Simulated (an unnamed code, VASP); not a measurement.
Yb2F in VASP and in the unnamed code

```
CELL_PARAMETERS angstrom
0.00000 3.25849 0.00000
3.25849 0.00000 0.00000
1.62925 1.62925 -6.37315
ATOMIC_POSITIONS crystal
Yb 0.35875 0.35875 0.28251
Yb 0.64125 0.64125 0.71749
F 0.00000 0.00000 0.00000
```

Alike in both runs: functional r2SCAN; k mesh 5 × 5 × 5; no spin polarisation.

The unnamed code relaxed the structure, and its values are those at the end. VASP's run is a single point on that final structure, the one shown.

```csv
,VASP,unnamed code
version,VASP 6.6.1,unnamed code
potentials or method,"VASP PAW PBE potentials, release 64 (Yb, F), cutoff 800 eV",PAW plane waves
occupations,"fermi-dirac, width 0.1 eV",fermi-dirac
valence electrons in the cell,55,55
```

VASP gave:

```
gap on the k mesh at the Fermi level (eV) : none
pressure (GPa)                            : -0.4
rms of the force components (eV/Å)        : 0.014
```

Problem. What did the unnamed code give for the same quantities?

Solution. gap on the k mesh at the Fermi level (eV): none; pressure (GPa): 0.0; rms of the force components (eV/Å): 0.000.

VASP's potentials were made for PBE, not for r2SCAN. A gap of «none» marks a metal or a gap that the smearing closes.

The k mesh is coarse, so the values compare programs but aren't converged. Spin-orbit coupling is off throughout.

Run times:

- unnamed code: 117 s of wall time on 1 thread of an Arm Neoverse V1, started by `dft run input.yaml --threads 1 --pin off --max-ram 2560MiB --backend cpu --events-out ev --progress --plain --runs-dir out`.

Each time is that of a single run on a shared host, so it is rough. The unnamed code's time covers its whole relaxation, of 9 steps. The unnamed code was a development build. These times show the scale of the cost.
